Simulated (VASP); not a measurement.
# Al2GeTe4 (I-4) in VASP: single point with r2SCAN

Aim: the single point of Al2GeTe4 with r2SCAN.

All numbers are computed with VASP 6.6.1; they aren't measurements. Logs are shortened: lines on timing, memory, paths and dates and some standing lists are left out, and cuts for length are marked.

**1. The cell of the first run**

Symmetry: I-4, No. 82, tetragonal system. Conventional cell: a = 5.941 Å, b = 5.941 Å, c = 12.101 Å, α = 90.00°, β = 90.00°, γ = 90.00°. Within 3.4 Å of Al (site symmetry -4) lie 4 Te at 2.59 Å. Al (site symmetry -4) has 4 Te at 2.59 Å within 3.4 Å. Ge (site symmetry -4) has 4 Te at 2.59 Å within 3.4 Å. Te (site symmetry 1) has 2 Al at 2.59 Å and 1 Ge at 2.59 Å within 3.4 Å.

**2. Single point, r2SCAN**

POSCAR

```
Al2GeTe4
1.0
    0.0000000000      5.9409040000      0.0000000000
    5.9409040000      0.0000000000      0.0000000000
    2.9704520000      2.9704520000     -6.0503630000
Al Ge Te
2 1 4
Direct
    0.5000000000      0.5000000000      0.0000000000
    0.7500000000      0.2500000000      0.5000000000
    0.0000000000      0.0000000000      0.0000000000
    0.3750000000      0.3750000000      0.7500000000
    0.6250000000      0.1250000000      0.2500000000
    0.8750000000      0.8750000000      0.7500000000
    0.1250000000      0.6250000000      0.2500000000
```

INCAR.step1

```
PREC = Accurate
ENCUT = 550
ISMEAR = -1
SIGMA = 0.0149
LREAL = False
LASPH = True
NELM = 120
NBANDS = 31
GGA = PE
ALGO = Normal
EDIFF = 1E-5
LWAVE = True
LCHARG = False
GGA_COMPAT = False
```

INCAR.step2

```
PREC = Accurate
ENCUT = 550
EDIFF = 1E-6
ISMEAR = -1
SIGMA = 0.0149
LREAL = False
LASPH = True
NELM = 120
ALGO = Normal
ISIF = 2
LWAVE = False
LCHARG = False
METAGGA = R2SCAN
LMIXTAU = True
NBANDS = 31
ISTART = 1
GGA_COMPAT = False
```

KPOINTS

```
regular mesh
0
Gamma
  5 5 5
```

Potentials or basis: VASP PAW PBE potentials, release 64 (Al, Ge_d, Te).

Launch:

```sh
$ cat potpaw_PBE.64/Al/POTCAR potpaw_PBE.64/Ge_d/POTCAR potpaw_PBE.64/Te/POTCAR > POTCAR
$ cp INCAR.step1 INCAR
$ mpirun -np 1 vasp_std > vasp.out
$ cp INCAR.step2 INCAR
$ mpirun -np 1 vasp_std > vasp.out
```

OUTCAR:

```text
PREC = Accurate
   ENCUT = 550
   EDIFF = 1E-6
   ISMEAR = -1
   LREAL = False
   LASPH = True
   NELM = 120
   ISIF = 2
   METAGGA = R2SCAN
   ISTART = 1

 ion  position               nearest neighbor table
   1  0.500  0.500  0.000-   4 2.59   5 2.59   6 2.59   7 2.59
   2  0.750  0.250  0.500-   4 2.59   5 2.59   6 2.59   7 2.59
   3  0.000  0.000  0.000-   4 2.59   5 2.59   6 2.59   7 2.59
   4  0.375  0.375  0.750-   1 2.59   2 2.59   3 2.59
   5  0.625  0.125  0.250-   1 2.59   2 2.59   3 2.59
   6  0.875  0.875  0.750-   1 2.59   2 2.59   3 2.59
   7  0.125  0.625  0.250-   1 2.59   2 2.59   3 2.59

  LATTYP: Found a body centered tetragonal cell.
 ALAT       =     5.9409040000
 C/A-ratio  =     2.0368492741

  Lattice vectors:

 A1 = (  -2.9704520000,   2.9704520000,   6.0503630000)
 A2 = (   2.9704520000,  -2.9704520000,   6.0503630000)
 A3 = (   2.9704520000,   2.9704520000,  -6.0503630000)

Analysis of symmetry for initial positions (statically):
=====================================================================
 Subroutine PRICEL returns:
 Original cell was already a primitive cell.

 Routine SETGRP: Setting up the symmetry group for a
 body centered tetragonal supercell.

 Subroutine GETGRP returns: Found  4 space group operations
 (whereof  4 operations were pure point group operations)
 out of a pool of 16 trial point group operations.

The static configuration has the point symmetry S_4 .

Analysis of symmetry for dynamics (positions and initial velocities):
=====================================================================
 Subroutine PRICEL returns:
 Original cell was already a primitive cell.

 Routine SETGRP: Setting up the symmetry group for a
 body centered tetragonal supercell.

 Subroutine GETGRP returns: Found  4 space group operations
 (whereof  4 operations were pure point group operations)
 out of a pool of 16 trial point group operations.

The dynamic configuration has the point symmetry S_4 .

 Subroutine INISYM returns: Found  4 space group operations
 (whereof  4 operations are pure point group operations),
 and found     1 'primitive' translations

----------------------------------------------------------------------------------------

                                     Primitive cell

  volume of cell :     213.5436

  direct lattice vectors                    reciprocal lattice vectors
     0.000000000  5.940904000  0.000000000     0.000000000  0.168324551  0.082639670
     5.940904000  0.000000000  0.000000000     0.168324551  0.000000000  0.082639670
     2.970452000  2.970452000 -6.050363000     0.000000000  0.000000000 -0.165279339

  length of vectors
     5.940904000  5.940904000  7.365735713     0.187516585  0.187516585  0.165279339

  position of ions in fractional coordinates (direct lattice)
     0.500000000  0.500000000  0.000000000
     0.750000000  0.250000000  0.500000000
     0.000000000  0.000000000  0.000000000
     0.375000000  0.375000000  0.750000000
     0.625000000  0.125000000  0.250000000
     0.875000000  0.875000000  0.750000000
     0.125000000  0.625000000  0.250000000

  ion indices of the primitive-cell ions
   primitive index   ion index
                 1           1
                 2           2
                 3           3
                 4           4
                 5           5
                 6           6
                 7           7

----------------------------------------------------------------------------------------

 KPOINTS: regular mesh

Automatic generation of k-mesh.
 Grid dimensions read from file:
 generate k-points for:    5    5    5

 Generating k-lattice:

  Cartesian coordinates                     Fractional coordinates (reciprocal lattice)
     0.000000000  0.033664910  0.016527934     0.200000000  0.000000000 -0.000000000
     0.033664910  0.000000000  0.016527934     0.000000000  0.200000000 -0.000000000
     0.000000000  0.000000000 -0.033055868     0.000000000  0.000000000  0.200000000

  Length of vectors
     0.037503317  0.037503317  0.033055868

  Shift w.r.t. Gamma in fractional coordinates (k-lattice)
     0.000000000  0.000000000  0.000000000

 Subroutine IBZKPT returns following result:
 ===========================================

 Found     21 irreducible k-points:

 Following reciprocal coordinates:
            Coordinates               Weight
  0.000000  0.000000  0.000000      1.000000
  0.200000  0.000000  0.000000      8.000000
  0.400000  0.000000  0.000000      8.000000
  0.200000  0.200000  0.000000      8.000000
  0.400000  0.200000  0.000000      8.000000
 -0.200000 -0.400000  0.000000      8.000000
[... 13 lines left out ...]
  0.000000  0.000000  0.400000      2.000000
 -0.200000  0.000000  0.400000      4.000000
   k-points           NKPTS =     21   k-points in BZ     NKDIM =     21   number of bands    NBANDS=     31
   number of dos      NEDOS =    301   number of ions     NIONS =      7
   total plane-waves  NPLWV = 129024
   dimension x,y,z NGX =    48 NGY =   48 NGZ =   56
   dimension x,y,z NGXF=    96 NGYF=   96 NGZF=  112
   ions per type =               2   1   4
   NGX,Y,Z   is equivalent  to a cutoff of  13.43, 13.43, 12.64 a.u.
   NGXF,Y,Z  is equivalent  to a cutoff of  26.86, 26.86, 25.28 a.u.
 SYSTEM =  unknown system
   PREC   = accura    normal or accurate (medium, high low for compatibility)
   ISTART =      1    job   : 0-new  1-cont  2-samecut
   ICHARG =      0    charge: 1-file 2-atom 10-const
   ISPIN  =      1    spin polarized calculation?
   LNONCOLLINEAR =      F non collinear calculations
   LSORBIT =      F    spin-orbit coupling
   LASPH  =      T    aspherical Exc in radial PAW
   ENCUT  =  550.0 eV  40.42 Ry    6.36 a.u.  11.36 11.36 14.08*2*pi/ulx,y,z
   NELM   =    120;   NELMIN=  2; NELMDL=  0     # of ELM steps
   EDIFF  = 0.1E-05   stopping-criterion for ELM
   LREAL  =      F    real-space projection
   EDIFFG = 0.1E-04   stopping-criterion for IOM
   NSW    =      0    number of steps for IOM
   IBRION =     -1    ionic relax: 0-MD 1-quasi-New 2-CG
   NFREE  =      0    steps in history (QN), initial steepest desc. (CG)
   ISIF   =      2    stress and relaxation
   ISYM   =      2    0-nonsym 1-usesym 2-fastsym
   POTIM  = 0.5000    time-step for ionic-motion
   TEBEG  =    0.0;   TEEND  =   0.0 temperature during run
   PSTRESS=    0.0 pullay stress
   NELECT =      44.0000    total number of electrons
   NUPDOWN=      -1.0000    fix difference up-down
   EMIN   =  10.00;   EMAX   =-10.00  energy-range for DOS
   EFERMI =   0.00;   METHOD = LEGACY
   ISMEAR =    -1;   SIGMA  =   0.01  broadening in eV -4-tet -1-fermi 0-gaus
   EFERMI_NEDOS =   21; number of points for ismear=-14 and -15
   IALGO  =     38    algorithm
   IMIX   =      4    mixing-type and parameters
     AMIX     =   0.40;   BMIX     =  1.00
     AMIX_MAG =   1.60;   BMIX_MAG =  1.00
  volume/ion in A,a.u.               =      30.51       205.87
  Fermi-wavevector in a.u.,A,eV,Ry     =   0.966934  1.827241 12.720925  0.934962
  Thomas-Fermi vector in A             =   2.096777
   LORBIT       =      0    0 simple, 1 ext, 2 COOP (PROOUT), +10 PAW based schemes
   METAGGA = R2SCAN    functional components
   LHFCALC =     F    Hartree Fock is set to
   AEXX    =    0.0000 exact exchange contribution
   IVDW    =     0    specifies the selected vdW correction
   LEPSILON=     F    determine dielectric tensor
   LRPA    =     F    only Hartree local field effects (RPA)
 non-spin polarized calculation
  energy-cutoff  :      550.00
  volume of cell :      213.54
 maximum number of plane-waves:      6269
 NGX is ok and might be reduce to    48

 number of electron      43.9999998 magnetization

 Free energy of the ion-electron system (eV)
  ---------------------------------------------------
  ext. energy  EPLUGINS =         0.00000000
  ---------------------------------------------------
  free energy    TOTEN  =      -129.98590870 eV

  energy without entropy =     -129.98431030  energy(sigma->0) =     -129.98510950

 E-fermi :   5.9244     XC(G=0):  -9.1664

 val. band max:        5.9021520084   @ k =   0.4000   0.0000   0.0000
 cond. band min:       5.9260296233   @ k =   0.0000   0.0000   0.2000
 fundamental gap:      0.0238776149
 Fermi energy:         5.9243963028

 k-point     1 :       0.0000    0.0000    0.0000
  band No.  band energies     occupation
      1     -20.3544      2.00000
      2     -20.3544      2.00000
      3     -20.3537      2.00000
      4     -20.3270      2.00000
      5     -20.3253      2.00000
      6      -8.6646      2.00000
[... 23 lines left out ...]
     30       8.5874      0.00000
     31       9.4937      0.00000

 k-point     2 :       0.2000    0.0000    0.0000
  band No.  band energies     occupation
      1     -20.3544      2.00000
      2     -20.3544      2.00000
      3     -20.3537      2.00000
      4     -20.3270      2.00000
      5     -20.3253      2.00000
      6      -8.5267      2.00000
[... 23 lines left out ...]
     30       8.9045      0.00000
     31       9.8052      0.00000

 k-point     3 :       0.4000    0.0000    0.0000
  band No.  band energies     occupation
      1     -20.3544      2.00000
      2     -20.3544      2.00000
      3     -20.3538      2.00000
      4     -20.3270      2.00000
      5     -20.3253      2.00000
      6      -8.1725      2.00000
[... 23 lines left out ...]
     30       9.5058      0.00000
     31       9.6833      0.00000

 k-point     4 :       0.2000    0.2000    0.0000
  band No.  band energies     occupation
      1     -20.3544      2.00000
      2     -20.3544      2.00000
      3     -20.3537      2.00000
      4     -20.3270      2.00000
      5     -20.3253      2.00000
      6      -8.3544      2.00000
[... 23 lines left out ...]
     30       9.4927      0.00000
     31      10.1200      0.00000

 k-point     5 :       0.4000    0.2000    0.0000
  band No.  band energies     occupation
      1     -20.3544      2.00000
      2     -20.3544      2.00000
      3     -20.3538      2.00000
      4     -20.3270      2.00000
      5     -20.3253      2.00000
      6      -8.0299      2.00000
[... 23 lines left out ...]
     30       9.3946      0.00000
     31      10.0315      0.00000
[... 440 lines left out ...]
     30       9.1815      0.00000
     31       9.9773      0.00000

 k-point    19 :      -0.2000   -0.2000    0.2000
  band No.  band energies     occupation
      1     -20.3544      2.00000
      2     -20.3544      2.00000
      3     -20.3537      2.00000
      4     -20.3270      2.00000
      5     -20.3253      2.00000
      6      -8.1523      2.00000
[... 23 lines left out ...]
     30       9.4174      0.00000
     31       9.9536      0.00000

 k-point    20 :       0.0000    0.0000    0.4000
  band No.  band energies     occupation
      1     -20.3544      2.00000
      2     -20.3544      2.00000
      3     -20.3537      2.00000
      4     -20.3270      2.00000
      5     -20.3253      2.00000
      6      -8.3368      2.00000
[... 23 lines left out ...]
     30       9.5437      0.00000
     31       9.6334      0.00000

 k-point    21 :      -0.2000    0.0000    0.4000
  band No.  band energies     occupation
      1     -20.3544      2.00000
      2     -20.3544      2.00000
      3     -20.3537      2.00000
      4     -20.3270      2.00000
      5     -20.3253      2.00000
      6      -8.1841      2.00000
[... 23 lines left out ...]
     30       9.2900      0.00000
     31      10.0246      0.00000

------------------------ aborting loop because EDIFF is reached ----------------------------------------

  FORCE on cell =-STRESS in cart. coord.  units (eV):
  Direction    XX          YY          ZZ          XY          YZ          ZX
  --------------------------------------------------------------------------------------
  -------------------------------------------------------------------------------------
  Total        9.8929404      9.8929404      8.2742033     -0.0000017     -0.0000000      0.0000000
  in kB       74.2248751     74.2248751     62.0797941     -0.0000127     -0.0000000      0.0000000
  external PRESSURE =      70.1765148 kB  Pullay stress =       0.0000000 kB

 VOLUME and BASIS-vectors are now :
 -----------------------------------------------------------------------------
  energy-cutoff  :      550.00
  volume of cell :      213.54
      direct lattice vectors                 reciprocal lattice vectors
     0.000000000  5.940904000  0.000000000     0.000000000  0.168324551  0.082639670
     5.940904000  0.000000000  0.000000000     0.168324551  0.000000000  0.082639670
     2.970452000  2.970452000 -6.050363000     0.000000000  0.000000000 -0.165279339

 POSITION                                       TOTAL-FORCE (eV/Angst)
 -----------------------------------------------------------------------------------
      2.97045      2.97045      0.00000         0.000000      0.000000      0.000000
      2.97045      5.94090     -3.02518         0.000000      0.000000      0.000000
      0.00000      0.00000      0.00000         0.000000      0.000000      0.000000
      4.45568      4.45568     -4.53777         1.179757      0.561799      1.208659
      1.48523      4.45568     -1.51259         0.561799     -1.179757     -1.208659
      7.42613      7.42613     -4.53777        -1.179757     -0.561799      1.208659
      4.45568      1.48523     -1.51259        -0.561799      1.179757     -1.208659
 -----------------------------------------------------------------------------------
    total drift:                                0.000184      0.000178      0.000319

  FREE ENERGIE OF THE ION-ELECTRON SYSTEM (eV)
  ---------------------------------------------------
  free  energy   TOTEN  =      -129.9859087032 eV

  energy  without entropy=     -129.9843102956  energy(sigma->0) =     -129.98510950
```

Wall time 7.9 min (1 thread of Intel Xeon 8481C, shared host); peak memory 0.47 GiB.

What came out:

* Free energy: -129.9859 eV
* Pressure: 7.0 GPa
* Largest force: 1.780 eV/Å
* Band gap on the k mesh: zero (bands 22 and 23 overlap by 0.08 eV)

Forces on the atoms (eV/Å):
```
Al   0.000  0.000  0.000
Al   0.000  0.000  0.000
Ge   0.000  0.000  0.000
Te   1.180  0.562  1.209
Te   0.562 -1.180 -1.209
Te  -1.180 -0.562  1.209
Te  -0.562  1.180 -1.209
```

Levels at points of the mesh, in eV from the Fermi level:
```csv
k point,band 18,band 19,band 20,band 21,band 22,band 23,band 24,band 25,band 26,band 27
"(0.00, 0.00, 0.00)",-4.23,-2.33,-2.10,-2.10,-1.23,-0.10,1.53,1.81,1.81,2.23
```

Caveat: the cell stands under pressure; the PAW data sets were made with another functional, which shifts forces and pressure a little; spin-orbit coupling is left out, which moves the levels of the heavy elements.

The gap in the log of VASP goes by the Fermi energy; the results here count the filled bands.